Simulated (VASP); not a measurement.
Runs of VASP 6.6.1 on NaF. It takes space group P6_3/mmc (No. 194, hexagonal). The conventional cell has a = 3.868 Å, b = 3.868 Å, c = 4.551 Å, α = 90.00°, β = 90.00°, γ = 120.00°. Within 3.0 Å of Na (site symmetry -6m2) lie 5 F at 2.23 to 2.28 Å. F (site symmetry -6m2) has 5 Na at 2.23 to 2.28 Å within 3.0 Å. 

| level | potentials or basis | k mesh | cutoff (eV) | gap on the mesh (eV) | pressure (GPa) |
| --- | --- | --- | --- | --- | --- |
| PBE | VASP PAW PBE potentials, release 64 (Na_pv, F) | 6 × 6 × 4 | 600 | (c) | 2.4 |
| r2SCAN | VASP PAW PBE potentials, release 64 (Na_pv, F) | 6 × 6 × 4 | 660 | (a) | -0.7 |
| PBEsol | VASP PAW PBE potentials, release 64 (Na_pv, F) | 3 × 3 × 2 | 600 | 5.61 | 0.8 |
| LDA | VASP PAW LDA potentials, release 64 (Na_pv, F) | 6 × 6 × 2 | 600 | (b) | -2.6 |

Alike in all rows: task single point; no spin polarisation; cell as given; smearing gaussian 0.01 eV.

Question: Estimate the missing entries.

Answer: (a) 6.35; (b) 5.37; (c) 5.68.

Caveats: some runs use coarse meshes; the structure was generated, so it needn't be the stable form of NaF; the PAW data sets were made with another functional, which shifts forces and pressure a little (at least some runs).

Wall-clock times with 4 atoms in the input: PBEsol single point, 10 s; LDA single point, 14 s; PBE single point, 22 s; r2SCAN single point, 73 s. They ran on one MPI rank of Intel Xeon 8259CL. Launch command: `mpirun -np 1 vasp_std > vasp.out`. The times give a sense of scale, and aren't a controlled comparison. The hosts were shared with other jobs, which can slow a run.
